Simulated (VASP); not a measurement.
A run of VASP 6.6.1:

The input POSCAR:

```
Ta
1.0
   -1.6967941402      1.6967941402      1.6967941402
    1.6967941402     -1.6967941402      1.6967941402
    1.6967941402      1.6967941402     -1.6967941402
Ta
1
Direct
    0.0000000000      0.0000000000      0.0000000000
```

The input INCAR.step1:

```
PREC = Accurate
ENCUT = 520
EDIFF = 1E-5
ISMEAR = -1
SIGMA = 0.05
LREAL = F
LASPH = T
NELM = 100
ALGO = Normal
ISIF = 2
LWAVE = T
LCHARG = F
GGA = PE
NBANDS = 12
```

Contents of INCAR.step2:

```
PREC = Accurate
ENCUT = 520
EDIFF = 1E-6
ISMEAR = -1
SIGMA = 0.05
LREAL = F
LASPH = T
NELM = 100
ALGO = Normal
ISIF = 2
LWAVE = F
LCHARG = F
GGA = PE
LHFCALC = T
AEXX = 1.0
ALDAC = 0.0
AGGAC = 0.0
PRECFOCK = Normal
ISTART = 1
NBANDS = 12
```

The input KPOINTS:

```
Automatic mesh
0
Gamma
  6 6 6
```

Potentials or basis: VASP PAW PBE potentials, release 64 (Ta_pv).

The run is started by

```bash
$ cat potpaw_PBE.64/Ta_pv/POTCAR > POTCAR
$ cp INCAR.step1 INCAR
$ mpirun -np 1 vasp_std > vasp.out
$ cp INCAR.step2 INCAR
$ mpirun -np 1 vasp_std > vasp.out
```

Hardware: 1 thread of AMD EPYC 7571, on a shared host.

Question: How long does it take, and how much memory?

Answer: Run time: 42 min on 1 thread of AMD EPYC 7571 (shared host), peak memory 0.13 GiB. Counts: k points 16.
